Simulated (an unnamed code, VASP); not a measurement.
# Two plane-wave programs on Na

Contents of POSCAR:

```
Na
1.0
    3.6728259727      0.0000000000      0.0000000000
   -1.8364129863      3.1807605960      0.0000000000
    0.0000000000      0.0000000000      6.3078500000
Na
2
Direct
    0.3333333333      0.6666666667      0.2500000000
    0.6666666667      0.3333333333      0.7500000000
```

The input INCAR.step1:

```
PREC     = Accurate       # precision mode
ENCUT    = 520            # plane-wave cutoff, eV
ISMEAR   = 0              # smearing method
SIGMA    = 0.15           # smearing width, eV
LREAL    = False          # projectors in reciprocal space
LASPH    = True           # aspherical terms in the spheres
NELM     = 80             # most SCF steps
NBANDS   = 14             # bands
GGA      = PE             # functional
ALGO     = Normal         # electronic algorithm
EDIFF    = 1E-4           # SCF threshold, eV
LWAVE    = True           # write WAVECAR
LCHARG   = False          # write CHGCAR
```

INCAR.step2

```
PREC     = Accurate       # precision mode
ENCUT    = 520            # plane-wave cutoff, eV
EDIFF    = 1E-6           # SCF threshold, eV
ISMEAR   = 0              # smearing method
SIGMA    = 0.15           # smearing width, eV
LREAL    = False          # projectors in reciprocal space
LASPH    = True           # aspherical terms in the spheres
NELM     = 80             # most SCF steps
ALGO     = Normal         # electronic algorithm
ISIF     = 2              # what is computed and relaxed
LWAVE    = False          # write WAVECAR
LCHARG   = False          # write CHGCAR
METAGGA  = R2SCAN         # meta-GGA
LMIXTAU  = True         
NBANDS   = 14             # bands
ISTART   = 1
```

The input KPOINTS:

```
Automatic mesh
0
Gamma
  12 12 8
```

Input for the unnamed code:

```yaml
crystal:
  lattice:
    - [3.6728259727, 0.0, 0.0]
    - [-1.8364129863, 3.180760596, 0.0]
    - [0.0, 0.0, 6.30785]
  atoms:
    - { symbol: Na, position: [0.3333333333, 0.6666666667, 0.25] }
    - { symbol: Na, position: [0.6666666667, 0.3333333333, 0.75] }
basis:
  ecutwfc: 500
kpoints:
  mp_grid: { grid: [12, 12, 8] }
hamiltonian:
  xc: r2scan
scf:
  occupations: { method: gaussian, width: 0.15 }
output:
  forces: true
  stress: true
  eigenvalues: true
```

Change from the starting cell: strain -0.025 along x and y, +0.025 along z, atoms carried along.

Alike in both runs: task single point; functional r2SCAN; k mesh 12 × 12 × 8; occupations gaussian, width 0.15 eV; no spin polarisation.

|  | VASP | unnamed code |
| --- | --- | --- |
| version | VASP 6.6.1 | unnamed code |
| potentials or method | VASP PAW PBE potentials, release 64 (Na_pv) | scalar-relativistic, plane waves, PAW |
| plane-wave cutoff (eV) | 520 | 500 |
| valence electrons in the cell | 14 | 18 |

```tsv
	VASP	unnamed code	unnamed code less VASP
gap on the k mesh at the Fermi level (eV)	none	none	-
pressure (GPa)	0.2	0.2	+0.05
traceless stress, the component that is largest in VASP (GPa)	-0.51	-0.54	-0.039
```

VASP's potentials were made for PBE, not for r2SCAN. A gap of «none» marks a metal or a gap that the smearing closes. VASP's potentials hold 14 valence electrons a cell and the unnamed code's 18, so a difference there can come from the potentials and not from the codes.

How long it took:

- unnamed code: 9.4 s of wall time on 1 thread of an Arm Neoverse V1, started by `dft run input.yaml --threads 1 --pin off --max-ram 2560MiB --backend cpu --events-out ev --progress --plain --runs-dir out`.

Each run was timed once on a host shared with other jobs, which can slow it. A time includes anything else that the run computed. The unnamed code was a development build. These times show the scale of the cost.
